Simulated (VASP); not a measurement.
# MoS2 (P6_3/mmc) in VASP: further runs, part 2 of 2

VASP 6.6.1. The steps go on from the part before.

### 4 Single point, PBEsol (biaxial strain in the a-b plane: +2.0 %, then relaxed in part)

Input file INCAR:

```
PREC = Accurate ; ENCUT = 520
EDIFF = 1E-6 ; ISMEAR = 0
SIGMA = 0.02 ; LREAL = False
LASPH = True ; NELM = 60
ALGO = Normal ; ISIF = 2
LWAVE = False ; LCHARG = False
GGA = PS ; NBANDS = 35
```

Input file KPOINTS:

```
regular mesh
0
Gamma
  12 12 2
```

Input file POSCAR:

```
MoS2
1.0
    3.2042161665      0.0000000000      0.0000000000
   -1.6021080832      2.7749325994      0.0000000000
    0.0000000000      0.0000000000     12.4763775979
Mo S
2 4
Direct
    0.6666666667      0.3333333333      0.2500000000
    0.3333333333      0.6666666667      0.7500000000
    0.6666666667      0.3333333333      0.6267342220
    0.3333333333      0.6666666667      0.3732657780
    0.6666666667      0.3333333333      0.8732657780
    0.3333333333      0.6666666667      0.1267342220
```

Potentials or basis: VASP PAW PBE potentials, release 64 (Mo_sv, S).

On the command line:

```sh
cat potpaw_PBE.64/Mo_sv/POTCAR potpaw_PBE.64/S/POTCAR > POTCAR
mpirun -np 1 vasp_std > vasp.out
```

OUTCAR:

```text
PREC = Accurate
   ENCUT = 520
   EDIFF = 1E-6
   ISMEAR = 0
   LREAL = False
   LASPH = True
   NELM = 60
   ISIF = 2
   GGA = PS

 ion  position               nearest neighbor table
   1  0.667  0.333  0.250-   4 2.41   6 2.41   4 2.41   6 2.41   4 2.41   6 2.41
   2  0.333  0.667  0.750-   3 2.41   5 2.41   3 2.41   5 2.41   3 2.41   5 2.41
   3  0.667  0.333  0.627-   2 2.41   2 2.41   2 2.41
   4  0.333  0.667  0.373-   1 2.41   1 2.41   1 2.41
   5  0.667  0.333  0.873-   2 2.41   2 2.41   2 2.41
   6  0.333  0.667  0.127-   1 2.41   1 2.41   1 2.41

  LATTYP: Found a hexagonal cell.
 ALAT       =     3.2042161665
 C/A-ratio  =     3.8937377972

  Lattice vectors:

 A1 = (   3.2042161665,   0.0000000000,   0.0000000000)
 A2 = (  -1.6021080832,   2.7749325994,   0.0000000000)
 A3 = (   0.0000000000,   0.0000000000,  12.4763775979)

Analysis of symmetry for initial positions (statically):
=====================================================================
 Subroutine PRICEL returns:
 Original cell was already a primitive cell.

 Routine SETGRP: Setting up the symmetry group for a
 hexagonal supercell.

 Subroutine GETGRP returns: Found 24 space group operations
 (whereof 12 operations were pure point group operations)
 out of a pool of 24 trial point group operations.

The static configuration has the point symmetry D_3d.
 The point group associated with its full space group is D_6h.

Analysis of symmetry for dynamics (positions and initial velocities):
=====================================================================
 Subroutine PRICEL returns:
 Original cell was already a primitive cell.

 Routine SETGRP: Setting up the symmetry group for a
 hexagonal supercell.

 Subroutine GETGRP returns: Found 24 space group operations
 (whereof 12 operations were pure point group operations)
 out of a pool of 24 trial point group operations.

The dynamic configuration has the point symmetry D_3d.
 The point group associated with its full space group is D_6h.

 Subroutine INISYM returns: Found 24 space group operations
 (whereof 12 operations are pure point group operations),
 and found     1 'primitive' translations

----------------------------------------------------------------------------------------

                                     Primitive cell

  volume of cell :     110.9335

  direct lattice vectors                    reciprocal lattice vectors
     3.204216167  0.000000000  0.000000000     0.312088807  0.180184557  0.000000000
    -1.602108083  2.774932599  0.000000000     0.000000000  0.360369113  0.000000000
     0.000000000  0.000000000 12.476377598     0.000000000  0.000000000  0.080151470

  length of vectors
     3.204216167  3.204216166 12.476377598     0.360369113  0.360369113  0.080151470

  position of ions in fractional coordinates (direct lattice)
     0.666666667  0.333333333  0.250000000
     0.333333333  0.666666667  0.750000000
     0.666666667  0.333333333  0.626734222
     0.333333333  0.666666667  0.373265778
     0.666666667  0.333333333  0.873265778
     0.333333333  0.666666667  0.126734222

  ion indices of the primitive-cell ions
   primitive index   ion index
                 1           1
                 2           2
                 3           3
                 4           4
[... 33 lines left out ...]
  0.166667  0.000000  0.000000      6.000000
  0.250000  0.000000  0.000000      6.000000
  0.333333  0.000000  0.000000      6.000000
  0.416667  0.000000  0.000000      6.000000
[... 16 lines left out ...]
  0.250000  0.000000  0.500000      6.000000
  0.333333  0.000000  0.500000      6.000000
 [... further k-points ...]
   k-points           NKPTS =     38   k-points in BZ     NKDIM =     38   number of bands    NBANDS=     35
   number of dos      NEDOS =    301   number of ions     NIONS =      6
   total plane-waves  NPLWV =  55296
   dimension x,y,z NGX =    24 NGY =   24 NGZ =   96
   dimension x,y,z NGXF=    48 NGYF=   48 NGZF=  192
   ions per type =               2   4
   NGX,Y,Z   is equivalent  to a cutoff of  12.45, 12.45, 12.79 a.u.
   NGXF,Y,Z  is equivalent  to a cutoff of  24.90, 24.90, 25.58 a.u.
 SYSTEM =  unknown system
   PREC   = accura    normal or accurate (medium, high low for compatibility)
   ISTART =      0    job   : 0-new  1-cont  2-samecut
   ICHARG =      2    charge: 1-file 2-atom 10-const
   ISPIN  =      1    spin polarized calculation?
   LNONCOLLINEAR =      F non collinear calculations
   LSORBIT =      F    spin-orbit coupling
   LASPH  =      T    aspherical Exc in radial PAW
   ENCUT  =  520.0 eV  38.22 Ry    6.18 a.u.   5.96  5.96 23.20*2*pi/ulx,y,z
   NELM   =     60;   NELMIN=  2; NELMDL= -5     # of ELM steps
   EDIFF  = 0.1E-05   stopping-criterion for ELM
   LREAL  =      F    real-space projection
   EDIFFG = 0.1E-04   stopping-criterion for IOM
   NSW    =      0    number of steps for IOM
   IBRION =     -1    ionic relax: 0-MD 1-quasi-New 2-CG
   NFREE  =      0    steps in history (QN), initial steepest desc. (CG)
   ISIF   =      2    stress and relaxation
   ISYM   =      2    0-nonsym 1-usesym 2-fastsym
   POTIM  = 0.5000    time-step for ionic-motion
   TEBEG  =    0.0;   TEEND  =   0.0 temperature during run
   PSTRESS=    0.0 pullay stress
   NELECT =      52.0000    total number of electrons
   NUPDOWN=      -1.0000    fix difference up-down
   EMIN   =  10.00;   EMAX   =-10.00  energy-range for DOS
   EFERMI =   0.00;   METHOD = LEGACY
   ISMEAR =     0;   SIGMA  =   0.02  broadening in eV -4-tet -1-fermi 0-gaus
   EFERMI_NEDOS =   21; number of points for ismear=-14 and -15
   IALGO  =     38    algorithm
   IMIX   =      4    mixing-type and parameters
     AMIX     =   0.40;   BMIX     =  1.00
     AMIX_MAG =   1.60;   BMIX_MAG =  1.00
  volume/ion in A,a.u.               =      18.49       124.77
  Fermi-wavevector in a.u.,A,eV,Ry     =   1.271711  2.403185 22.004000  1.617248
  Thomas-Fermi vector in A             =   2.404629
   LORBIT       =      0    0 simple, 1 ext, 2 COOP (PROOUT), +10 PAW based schemes
   GGA     = PS    functional components
   LHFCALC =     F    Hartree Fock is set to
   AEXX    =    0.0000 exact exchange contribution
   IVDW    =     0    specifies the selected vdW correction
   LEPSILON=     F    determine dielectric tensor
   LRPA    =     F    only Hartree local field effects (RPA)
 non-spin polarized calculation
 Gauss-broadening in eV      SIGMA  =   0.02
  energy-cutoff  :      520.00
  volume of cell :      110.93
 maximum number of plane-waves:      3030
 NGX is ok and might be reduce to    24

 number of electron      51.9999999 magnetization

 Free energy of the ion-electron system (eV)
  ---------------------------------------------------
  ext. energy  EPLUGINS =         0.00000000
  ---------------------------------------------------
  free energy    TOTEN  =       -46.83580198 eV

  energy without entropy =      -46.83580198  energy(sigma->0) =      -46.83580198

 E-fermi :   7.2386     XC(G=0): -10.7671

 val. band max:        7.0521591260   @ k =   0.0000   0.0000   0.0000
 cond. band min:       7.8404848157   @ k =   0.3333   0.3333   0.0000
 fundamental gap:      0.7883256897
 Fermi energy:         7.2385771902

 k-point     1 :       0.0000    0.0000    0.0000
  band No.  band energies     occupation
      1     -54.4578      2.00000
      2     -54.4578      2.00000
      3     -28.6256      2.00000
      4     -28.6255      2.00000
      5     -28.4413      2.00000
      6     -28.4413      2.00000
[... 901 lines left out ...]
     34      10.4269      0.00000
     35      13.6571      0.00000

 [... further k-points ...]

------------------------ aborting loop because EDIFF is reached ----------------------------------------

  FORCE on cell =-STRESS in cart. coord.  units (eV):
  Direction    XX          YY          ZZ          XY          YZ          ZX
  --------------------------------------------------------------------------------------
  -------------------------------------------------------------------------------------
  Total       -3.5806302     -3.5806302     -0.0261248     -0.0000000      0.0000000      0.0000000
  in kB      -51.7139002    -51.7139002     -0.3773119     -0.0000000      0.0000000      0.0000000
  external PRESSURE =     -34.6017041 kB  Pullay stress =       0.0000000 kB

 VOLUME and BASIS-vectors are now :
 -----------------------------------------------------------------------------
  energy-cutoff  :      520.00
  volume of cell :      110.93
      direct lattice vectors                 reciprocal lattice vectors
     3.204216167  0.000000000  0.000000000     0.312088807  0.180184557  0.000000000
    -1.602108083  2.774932599  0.000000000     0.000000000  0.360369113  0.000000000
     0.000000000  0.000000000 12.476377598     0.000000000  0.000000000  0.080151470

 POSITION                                       TOTAL-FORCE (eV/Angst)
 -----------------------------------------------------------------------------------
      1.60211      0.92498      3.11909        -0.000000     -0.000000      0.000000
     -0.00000      1.84996      9.35728        -0.000000      0.000000      0.000000
      1.60211      0.92498      7.81937         0.000000     -0.000000     -0.001245
     -0.00000      1.84996      4.65700         0.000000      0.000000      0.001245
      1.60211      0.92498     10.89519         0.000000      0.000000      0.001245
     -0.00000      1.84996      1.58118        -0.000000      0.000000     -0.001245
 -----------------------------------------------------------------------------------
    total drift:                               -0.000000      0.000000     -0.000000

  FREE ENERGIE OF THE ION-ELECTRON SYSTEM (eV)
  ---------------------------------------------------
  free  energy   TOTEN  =       -46.8358019800 eV

  energy  without entropy=      -46.8358019800  energy(sigma->0) =      -46.83580198
```

OSZICAR:

```text
N       E                     dE             d eps       ncg     rms          rms(c)
DAV:   1     0.439737629747E+03    0.43974E+03   -0.29218E+04  2932   0.140E+03
DAV:   2    -0.262138687775E+02   -0.46595E+03   -0.45002E+03  3220   0.365E+02
DAV:   3    -0.493941006430E+02   -0.23180E+02   -0.22740E+02  3285   0.741E+01
DAV:   4    -0.498775463357E+02   -0.48345E+00   -0.48210E+00  3172   0.107E+01
DAV:   5    -0.498866095961E+02   -0.90633E-02   -0.90619E-02  3143   0.150E+00    0.347E+01
DAV:   6    -0.476113709387E+02    0.22752E+01   -0.12721E+01  2884   0.226E+01    0.121E+01
DAV:   7    -0.471895179311E+02    0.42185E+00   -0.52610E+00  2860   0.143E+01    0.798E+00
DAV:   8    -0.468368858930E+02    0.35263E+00   -0.81451E-01  2912   0.600E+00    0.279E+00
DAV:   9    -0.468427575841E+02   -0.58717E-02   -0.96755E-02  3052   0.153E+00    0.119E+00
DAV:  10    -0.468360033352E+02    0.67542E-02   -0.30105E-02  2875   0.117E+00    0.409E-01
DAV:  11    -0.468359961098E+02    0.72255E-05   -0.16264E-03  2921   0.219E-01    0.231E-01
DAV:  12    -0.468358024500E+02    0.19366E-03   -0.47164E-04  2930   0.125E-01    0.106E-01
DAV:  13    -0.468357984781E+02    0.39719E-05   -0.14289E-04  3069   0.594E-02    0.115E-02
DAV:  14    -0.468358015066E+02   -0.30284E-05   -0.91228E-06  2677   0.142E-02    0.165E-02
DAV:  15    -0.468358019800E+02   -0.47343E-06   -0.50098E-07  1746   0.357E-03
   1 F= -.46835802E+02 E0= -.46835802E+02  d E =-.727595E-42
```

It took 72 s on 1 thread of Intel Xeon Platinum 8488C (Sapphire Rapids), shared host; peak memory 0.29 GiB.

What came out:

```yaml
Free_energy: -46.8358 eV
Pressure: -3.5 GPa
Band_gap_on_the_k_mesh: 0.79 eV (least direct gap 1.52 eV)
```

Caveat: the cell differs from its parent crystal (biaxial strain in the a-b plane: +2.0 %, then relaxed in part); the stress differs along the axes, from -5 to -0 GPa; the PAW data sets were made with another functional, which shifts forces and pressure a little; this functional lacks dispersion, which binds layers or chains, so the pressure and a relaxed spacing across them are unreliable. A k mesh can miss the band edges.

### 5 The runs side by side

| cell | gap on the mesh (eV) | pressure (GPa) |
| --- | --- | --- |
| a = 3.079, b = 3.079, c = 12.699 Å, angles 90.0, 90.0, 120.0°, 6 atoms, atomic positions A | 1.10 | 3.9 |
| a = 3.079, b = 3.079, c = 12.736 Å, angles 90.0, 90.0, 120.0°, 6 atoms, atomic positions B | 1.12 | 4.3 |
| a = 3.204, b = 3.204, c = 12.476 Å, angles 90.0, 90.0, 120.0°, 6 atoms, atomic positions C | 0.79 | -3.5 |

Alike in all rows: task single point; level PBEsol; potentials or basis VASP PAW PBE potentials, release 64 (Mo_sv, S); no spin polarisation; k mesh 12 × 12 × 2; cutoff (eV) 520; smearing gaussian 0.02 eV.

Caveats: the PAW data sets were made with another functional, which shifts forces and pressure a little; this functional lacks dispersion, which binds layers or chains, so the pressure and a relaxed spacing across them are unreliable; the stress differs along the axes, from -0 to 6 GPa (at least some runs); the stress differs along the axes, from 1 to 6 GPa (at least some runs); the stress differs along the axes, from -5 to -0 GPa (at least some runs).

Total energies depend on the potentials used, so only differences within one code and one set of settings carry meaning.
